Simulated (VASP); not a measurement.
# H2CSO in VASP: a series of runs, part 2 of 2

VASP 6.6.1. The steps go on from the part before.

### Step 3. Single point, r2SCAN+D3(BJ)

POSCAR

```
H2CSO
1.0
    7.9817290000      0.0000000000      0.0000000000
    0.0000000000      7.9817290000      0.0000000000
    0.0000000000      0.0000000000      7.9817290000
H O C S
10 5 5 5
Direct
    0.0170639720      0.5351597379      0.4408819192
    0.0438501483      0.5950590405      0.3788778096
    0.5749130295      0.8935282067      0.7296539384
    0.5024475273      0.8912104132      0.6794643116
    0.1693116867      0.7328362063      1.0554730686
    0.1804496244      0.6486689789      1.0998494186
    0.1485267165      0.8808116637      0.5599037502
    0.2097916379      0.8902582385      0.4959952912
    0.8149487411      0.6956763378      0.7572670032
    0.8417349173      0.6072493817      0.7184658863
    0.2169204191      0.0678424437     -0.1414856355
    0.5467988202      0.7560642563      0.0453285247
    0.9027367379      0.9582384969      0.0772890185
    0.7251561660      0.2473900079      0.7950908882
    0.4163884792      0.2320424560      0.5556064356
    0.2647546666      0.1027847475     -0.0070160237
    0.5048906070      0.6986456193      0.1707775345
    0.8563683382      0.9830326236      0.2138634374
    0.7663753054      0.3068257517      0.9189863499
    0.3727513174      0.3379468283      0.6424046720
    0.3422065570      0.1476747707      0.1707399487
    0.4707000200      0.6324694812      0.3527305926
    0.7914951760      0.9982047749      0.3958791385
    0.8092231646      0.3997379515      1.0889871104
    0.3233760505      0.4843186232      0.7562521855
```

INCAR.step1

```
SYSTEM = H2CSO
ALGO     = Normal         ! electronic algorithm
EDIFF    = 1E-5           ! SCF threshold, eV
ENCUT    = 1100           ! plane-wave cutoff, eV
GGA      = PE             ! functional
GGA_COMPAT= .FALSE.      
ISMEAR   = -1             ! smearing method
LASPH    = .TRUE.         ! aspherical terms in the spheres
LCHARG   = .FALSE.        ! write CHGCAR
LREAL    = Auto         
LWAVE    = .TRUE.         ! write WAVECAR
NBANDS   = 63             ! bands
NELM     = 120            ! most SCF steps
PREC     = Accurate       ! precision mode
SIGMA    = 0.05           ! smearing width, eV
```

INCAR.step2

```
SYSTEM = H2CSO
ALGO     = Normal         ! electronic algorithm
EDIFF    = 1E-6           ! SCF threshold, eV
ENCUT    = 1100           ! plane-wave cutoff, eV
GGA_COMPAT= .FALSE.      
ISIF     = 2              ! what is computed and relaxed
ISMEAR   = -1             ! smearing method
ISTART   = 1            
IVDW     = 12             ! dispersion correction
LASPH    = .TRUE.         ! aspherical terms in the spheres
LCHARG   = .FALSE.        ! write CHGCAR
LMIXTAU  = .TRUE.       
LREAL    = Auto         
LWAVE    = .FALSE.        ! write WAVECAR
METAGGA  = R2SCAN         ! meta-GGA
NBANDS   = 63             ! bands
NELM     = 120            ! most SCF steps
PREC     = Accurate       ! precision mode
SIGMA    = 0.05           ! smearing width, eV
VDW_A1   = 0.49484001   
VDW_A2   = 5.73083694   
VDW_S6   = 1.0          
VDW_S8   = 0.78981345
```

KPOINTS

```
k-points
0
G
  1 1 1
  0 0 0
```

Potentials or basis: VASP PAW PBE potentials, release 64 (H_h, O_h, C_h, S).

The run is started by

```
$ cat potpaw_PBE.64/H_h/POTCAR potpaw_PBE.64/O_h/POTCAR potpaw_PBE.64/C_h/POTCAR potpaw_PBE.64/S/POTCAR > POTCAR
$ cp INCAR.step1 INCAR
$ mpirun -np 1 vasp_gam > vasp.out
$ cp INCAR.step2 INCAR
$ mpirun -np 1 vasp_gam > vasp.out
```

OUTCAR:

```text
SYSTEM = H2CSO
   EDIFF = 1E-6
   ENCUT = 1100
   ISIF = 2
   ISMEAR = -1
   ISTART = 1
   IVDW = 12
   LASPH = .TRUE.
   LREAL = Auto
   METAGGA = R2SCAN
   NELM = 120
   PREC = Accurate
 IVDW          = 12

 ion  position               nearest neighbor table
   1  0.017  0.535  0.441-   2 0.72
   2  0.044  0.595  0.379-   1 0.72
   3  0.575  0.894  0.730-   4 0.70
   4  0.502  0.891  0.679-   3 0.70
   5  0.169  0.733  0.055-   6 0.76
[... 303 lines left out ...]
  -------------------------------------------------------------------------------------
  Total       0.10437    -0.10818    -3.06959    -0.45829    -0.78165    -1.80033
  in kB       0.32886    -0.34084    -9.67165    -1.44397    -2.46281    -5.67245
  external pressure =       -3.23 kB  Pullay stress =        0.00 kB

 VOLUME and BASIS-vectors are now :
 -----------------------------------------------------------------------------
  energy-cutoff  :     1100.00
  volume of cell :      508.50
      direct lattice vectors                 reciprocal lattice vectors
     7.981729000  0.000000000  0.000000000     0.125286138  0.000000000  0.000000000
     0.000000000  7.981729000  0.000000000     0.000000000  0.125286138  0.000000000
     0.000000000  0.000000000  7.981729000     0.000000000  0.000000000  0.125286138

 POSITION                                       TOTAL-FORCE (eV/Angst)
 -----------------------------------------------------------------------------------
      0.13620      4.27150      3.51900        -0.274254     -0.587655      0.570869
      0.35000      4.74960      3.02410         0.251890      0.560688     -0.581877
      4.58880      7.13190      5.82390         1.270639      0.049545      0.906147
      4.01040      7.11340      5.42330        -1.280493     -0.013924     -0.903336
      1.35140      5.84930      0.44277         0.017855     -0.620289      0.295512
      1.44030      5.17750      0.79697        -0.131537      0.628785     -0.352696
[... 17 lines left out ...]
      6.45900      3.19060      0.71027        -0.077560     -0.794659     -1.134123
      2.58110      3.86570      6.03620        -0.405022      0.822218      0.718679
 -----------------------------------------------------------------------------------
    total drift:                                0.006746      0.003631     -0.007061

  FREE ENERGIE OF THE ION-ELECTRON SYSTEM (eV)
  ---------------------------------------------------
  free  energy   TOTEN  =      -163.0424001468 eV

  energy  without entropy=     -163.0424001467  energy(sigma->0) =     -163.04240015
```

OSZICAR.step1:

```text
N       E                     dE             d eps       ncg     rms          rms(c)
DAV:   1     0.111807218818E+04    0.11181E+04   -0.63342E+04   126   0.226E+03
DAV:   2     0.871884076864E+02   -0.10309E+04   -0.98132E+03   181   0.343E+02
DAV:   3    -0.130375091643E+03   -0.21756E+03   -0.21421E+03   172   0.157E+02
DAV:   4    -0.142601862033E+03   -0.12227E+02   -0.11920E+02   164   0.405E+01
DAV:   5    -0.142973950590E+03   -0.37209E+00   -0.37024E+00   164   0.721E+00    0.374E+01
DAV:   6    -0.135181339455E+03    0.77926E+01   -0.17191E+01   164   0.199E+01    0.184E+01
DAV:   7    -0.133706963901E+03    0.14744E+01   -0.37064E+00   148   0.103E+01    0.117E+01
DAV:   8    -0.133519004293E+03    0.18796E+00   -0.28684E+00   148   0.603E+00    0.220E+00
DAV:   9    -0.133437161443E+03    0.81843E-01   -0.26400E-01   156   0.268E+00    0.125E+00
DAV:  10    -0.133445537527E+03   -0.83761E-02   -0.11973E-01   140   0.121E+00    0.617E-01
DAV:  11    -0.133443092270E+03    0.24453E-02   -0.85991E-03   172   0.533E-01    0.256E-01
DAV:  12    -0.133443396444E+03   -0.30417E-03   -0.33555E-03   140   0.253E-01    0.107E-01
DAV:  13    -0.133443338276E+03    0.58168E-04   -0.31841E-04   164   0.899E-02    0.415E-02
DAV:  14    -0.133443313869E+03    0.24407E-04   -0.10057E-04   148   0.462E-02    0.175E-02
DAV:  15    -0.133443297838E+03    0.16031E-04   -0.39094E-05   140   0.298E-02    0.166E-02
DAV:  16    -0.133443296209E+03    0.16287E-05   -0.13521E-05   108   0.190E-02
   1 F= -.13344330E+03 E0= -.13344330E+03  d E =-.127478E-09
```

Run time: 10 min. Hardware: 1 thread of Intel Xeon Platinum 8488C (Sapphire Rapids), shared host; peak memory 1.5 GiB.

Results:

```
Free energy                : -163.0424 eV
Pressure                   : -0.3 GPa
Largest force              : 2.656 eV/Å
Dispersion energy per atom : -0.030 eV
```

Forces in eV/Å, atoms in the order of the input:
```
H   -0.274 -0.588  0.571
H    0.252  0.561 -0.582
H    1.271  0.050  0.906
H   -1.280 -0.014 -0.903
H    0.018 -0.620  0.296
H   -0.132  0.629 -0.353
H   -0.866 -0.123  0.923
H    0.889  0.139 -0.912
H    0.443 -1.474 -0.622
H   -0.430  1.484  0.606
O    0.288  0.409  1.507
O   -0.225  0.100 -0.817
O   -0.146  0.440  0.625
O   -0.109 -0.694 -1.062
O    0.180 -0.959 -0.706
C    0.474 -0.120 -0.062
C    0.459 -0.184  1.649
C    0.171 -0.699 -0.677
C    0.232  1.456  2.208
C    0.219  0.132 -0.022
S   -0.809 -0.320 -1.437
S   -0.110  0.102 -0.785
S   -0.030  0.266  0.063
S   -0.078 -0.795 -1.134
S   -0.405  0.822  0.719
```

Levels at points of the mesh, in eV from the Fermi level:
| k point | band 41 | band 42 | band 43 | band 44 | band 45 | band 46 | band 47 | band 48 | band 49 | band 50 |
| --- | --- | --- | --- | --- | --- | --- | --- | --- | --- | --- |
| (0.00, 0.00, 0.00) | -1.48 | -1.46 | -1.36 | -1.30 | -1.25 | 4.13 | 4.22 | 4.23 | 4.28 | 4.39 |

Caveat: the k points lie up to 0.79 Å⁻¹ apart; the atoms stand as in a frame of molecular dynamics; the PAW data sets were made with another functional, which shifts forces and pressure a little.
